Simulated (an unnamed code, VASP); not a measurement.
Two plane-wave programs on Ag

The input INCAR:

```
SYSTEM = Ag
ALGO = Normal ; EDIFF = 1E-6
ENCUT = 500 ; GGA = PS
GGA_COMPAT = .False. ; ISIF = 2
ISMEAR = -1 ; LASPH = .True.
LCHARG = .False. ; LREAL = .False.
LWAVE = .False. ; NBANDS = 12
NELM = 120 ; PREC = Accurate
SIGMA = 0.03
```

File KPOINTS:

```
k-points
0
Gamma
  34 34 34
  0 0 0
```

File POSCAR:

```
Ag
1.0
    0.0000000000      2.0267871610      2.0267871610
    2.0267871610      0.0000000000      2.0267871610
    2.0267871610      2.0267871610      0.0000000000
Ag
1
Direct
    0.0000000000      0.0000000000      0.0000000000
```

Input for the unnamed code:

```yaml
crystal:
  lattice:
    - [0.0, 2.026787161, 2.026787161]
    - [2.026787161, 0.0, 2.026787161]
    - [2.026787161, 2.026787161, 0.0]
  atoms:
    - { symbol: Ag, position: [0.0, 0.0, 0.0] }
kpoints:
  mp_grid: { grid: [34, 34, 34] }
scf:
  occupations: { method: fermi_dirac, width: 0.03 }
hamiltonian:
  xc: pbesol
  pseudopotentials: { kind: paw }
output:
  forces: true
  stress: true
  populations: false
```

Alike in both runs: task single point; functional PBEsol; k mesh 34 × 34 × 34; occupations fermi-dirac, width 0.03 eV; no spin polarisation.

|  | VASP | unnamed code |
| --- | --- | --- |
| version | VASP 6.6.1 | unnamed code |
| potentials or method | VASP PAW PBE potentials, release 64 (Ag) | plane-wave PAW, scalar-relativistic |
| plane-wave cutoff (eV) | 500 | 420 |
| valence electrons in the cell | 11 | 19 |

VASP gave:

- pressure (GPa): -0.2

Task: Which values does the unnamed code return?

Result: Pressure (GPa): 0.0.

VASP's potentials were made for PBE, not for PBEsol. VASP's potentials hold 11 valence electrons a cell and the unnamed code's 19, so a difference there can come from the potentials and not from the codes.

Time and hardware:

|  | unnamed code | VASP |
| --- | --- | --- |
| wall time | 10 s | not given |
| run on | 2 threads | 1 core |
| processor | Intel Xeon at 2.3 GHz | Intel Xeon 8259CL |
| launch command | `dft run input.yaml --threads 2 --pin off --max-ram 4096MiB --backend cpu --events-out ev --progress --plain --runs-dir out` | `mpirun -np 1 vasp_std > vasp.out` |

Each run was timed once on a shared host, so it is rough. A run may also have computed things that aren't shown. The unnamed code was a development build. These times show the scale of the cost.
